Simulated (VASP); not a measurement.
A run of VASP 6.6.1:

Contents of INCAR:

```
PREC = Accurate
ENCUT = 520
EDIFF = 1E-7
ISMEAR = -1
SIGMA = 0.1
LREAL = False
LASPH = True
NELM = 80
ALGO = Normal
ISIF = 2
LWAVE = False
LCHARG = False
LDIPOL = True
IDIPOL = 3
DIPOL = 0.5 0.5 0.500
GGA = PE
IBRION = 2
NSW = 60
EDIFFG = -0.01
KPAR = 4
```

The input KPOINTS:

```
Automatic mesh
0
Gamma
  13 9 1
```

File POSCAR:

```
AlNi
1.0
    2.8935740661      0.0000000000      0.0000000000
    0.0000000000      4.0921316880      0.0000000000
    0.0000000000      0.0000000000     22.1382000000
Ni Al
4 4
Direct
    0.7500000000      0.0000000000      0.3613663818
    0.7500000000      0.5000000000      0.4537887936
    0.7500000000      0.0000000000      0.5462112059
    0.7500000000      0.5000000000      0.6386336182
    0.2500000000      0.5000000000      0.3613663818
    0.2500000000      0.0000000000      0.4537887936
    0.2500000000      0.5000000000      0.5462112059
    0.2500000000      0.0000000000      0.6386336182
```

Potentials or basis: VASP PAW PBE potentials, release 64 (Ni, Al).

The run is started by

```bash
$ cat potpaw_PBE.64/Ni/POTCAR potpaw_PBE.64/Al/POTCAR > POTCAR
$ mpirun -np 4 vasp_std > vasp.out
```

Hardware: 4 MPI ranks on AMD EPYC 7R13 Processor (Zen 3), with other jobs on the host.

Estimate the wall time of this run.

Wall time 11 min on 4 MPI ranks on AMD EPYC 7R13 Processor (Zen 3), with other jobs on the host, peak memory 0.5 GiB a rank. Counts: scf iterations 114, k points 35, ion steps 9.
